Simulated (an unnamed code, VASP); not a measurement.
**Ge: VASP beside the unnamed code**

```
Ge
1.0
     0.00000    2.07987    2.11135
     2.07987    0.00000    2.11135
     2.07987    2.07987    0.00000
Ge
1
Direct
  0.00000 0.00000 0.00000
```

Alike in both runs: task single point; functional PBE; k mesh 16 × 16 × 16; occupations gaussian, width 0.1 eV; no spin polarisation.

|  | VASP | unnamed code |
| --- | --- | --- |
| version | VASP 6.6.1 | unnamed code |
| potentials or method | VASP PAW PBE potentials, release 64 (Ge_d) | scalar-relativistic, plane waves, PAW |
| plane-wave cutoff (eV) | 520 | 420 |
| valence electrons in the cell | 14 | 14 |

```tsv
	VASP	unnamed code	unnamed code less VASP
gap on the k mesh at the Fermi level (eV)	none	none	-
pressure (GPa)	5.0	5.1	+0.07
traceless stress, the component that is largest in VASP (GPa)	0.50	0.50	-0.002
```

A gap of «none» marks a metal or a gap that the smearing closes. The functional is the same, so the differences come from potentials, cutoffs and numerics.

Cost of the runs:

- unnamed code: 9.3 s of wall time on 1 thread (processor not recorded), started by `dft run input.yaml --threads 1 --pin off --max-ram 1331MiB --backend cpu --events-out ev --progress --plain --runs-dir out`.

Each run was timed once on a host shared with other jobs, which can slow it. A time includes anything else that the run computed. The unnamed code was a development build. These times show the scale of the cost.
